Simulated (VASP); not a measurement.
Wanted: the native input for a VASP 6.6.1 run.

```yaml
Task: relaxation of cell and atoms
Functional: PBEsol
Potentials_or_basis: VASP PAW PBE potentials, release 64 (Be)
Cutoff: 600 eV
k_mesh: 14 × 14 × 14
Occupations: gaussian, width 0.02 eV
Spin: no spin polarisation
Dipole_correction: no
Further_INCAR_settings: ALGO = Normal; EDIFF = 1e-07; IBRION = 2; EDIFFG = -0.01; NSW = 100; ISIF = 3
```

The structure of Be lies in POSCAR:

```
Be
1.0
    0.0000000000      1.5721654435      1.5721654435
    1.5721654435      0.0000000000      1.5721654435
    1.5721654435      1.5721654435      0.0000000000
Be
1
Direct
    0.0000000000      0.0000000000      0.0000000000
```

This isn't the form of Be at room conditions, which is hcp.

These files were run (other wordings do the same):

INCAR

```
SYSTEM = Be
PREC = Accurate ; ENCUT = 600
EDIFF = 1E-7 ; ISMEAR = 0
SIGMA = 0.02 ; LREAL = .FALSE.
LASPH = .TRUE. ; NELM = 120
ALGO = Normal ; ISIF = 3
LWAVE = .FALSE. ; LCHARG = .FALSE.
GGA = PS ; IBRION = 2
NSW = 100 ; EDIFFG = -0.01
GGA_COMPAT = .FALSE. ; NELMIN = 4
```

KPOINTS

```
Automatic mesh
0
G
  14 14 14
  0 0 0
```

Potentials or basis: VASP PAW PBE potentials, release 64 (Be).

The run is started by

```sh
$ cat potpaw_PBE.64/Be/POTCAR > POTCAR
$ mpirun -np 1 vasp_std > vasp.out
```

Results of the run:

```json
{
  "Relaxed volume": "7.80 Å³/atom",
  "Relaxed cell": "a = 2.226 Å, b = 2.226 Å, c = 2.226 Å, α = 60.00°, β = 60.00°, γ = 60.00°",
  "Space group after relaxing (to 0.1 Å)": "Fm-3m (No. 225)",
  "Energy gained by relaxing": "0.1 meV/atom",
  "Ionic steps": "2",
  "Pressure after relaxing": "0.1 GPa",
  "Band gap on the k mesh": "zero (bands 1 and 2 overlap by 0.29 eV)"
}
```

Caveat: the PAW data sets were made with another functional, which shifts forces and pressure a little.

Run time: 8 s on 1 thread of Intel Xeon 8481C, with other jobs on the host, peak memory 0.12 GiB.
